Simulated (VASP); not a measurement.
Write the native input for VASP 6.6.1 that does the following.

```
Task                   : single point
Functional             : PBE
Potentials or basis    : VASP PAW PBE potentials, release 64 (Co, Si)
Cutoff                 : 600 eV
k mesh                 : 12 × 12 × 12
Occupations            : gaussian, width 0.15 eV
Spin                   : no spin polarisation
Dipole correction      : no
Further INCAR settings : ALGO = Normal; EDIFF = 1e-06; NBANDS = 16
```

The structure of CoSi2 lies in POSCAR:

```
CoSi2
1.0
    0.0000000000      2.6799390576      2.6799390576
    2.6799390576      0.0000000000      2.6799390576
    2.6799390576      2.6799390576      0.0000000000
Co Si
1 2
Direct
    0.0083259578     -0.0421152081      0.0224367268
    0.2458370211      0.2710576041      0.2387816366
    0.7458370211      0.7710576041      0.7387816366
```

This cell differs from its parent crystal: all Si atoms moved 0.2 Å in one direction.

The input as run:

INCAR

```
ALGO = Normal ; EDIFF = 1E-6
ENCUT = 600 ; GGA = PE
GGA_COMPAT = False ; ISIF = 2
ISMEAR = 0 ; LASPH = True
LCHARG = False ; LREAL = False
LWAVE = False ; NBANDS = 16
NELM = 120 ; PREC = Accurate
SIGMA = 0.15
```

KPOINTS

```
k-points
0
Gamma
  12 12 12
```

Potentials or basis: VASP PAW PBE potentials, release 64 (Co, Si).

Run with:

```console
$ cat potpaw_PBE.64/Co/POTCAR potpaw_PBE.64/Si/POTCAR > POTCAR
$ mpirun -np 1 vasp_std > vasp.out
```

It gave:

```json
{
 "Pressure": "3.1 GPa",
 "Largest force": "2.503 eV/Å",
 "Band gap on the k mesh": "zero (an odd number of electrons rules out a gap without spin polarisation)"
}
```

Caveat: the cell differs from its parent crystal (all Si atoms moved 0.2 Å in one direction); the cell stands under pressure; an odd number of electrons without spin polarisation forces a metal; a magnetic or distorted state may lie lower.

Run time: 9.9 min on 1 thread of Oxide Virtual Turin-like Processor, on a shared host, peak memory 0.66 GiB.
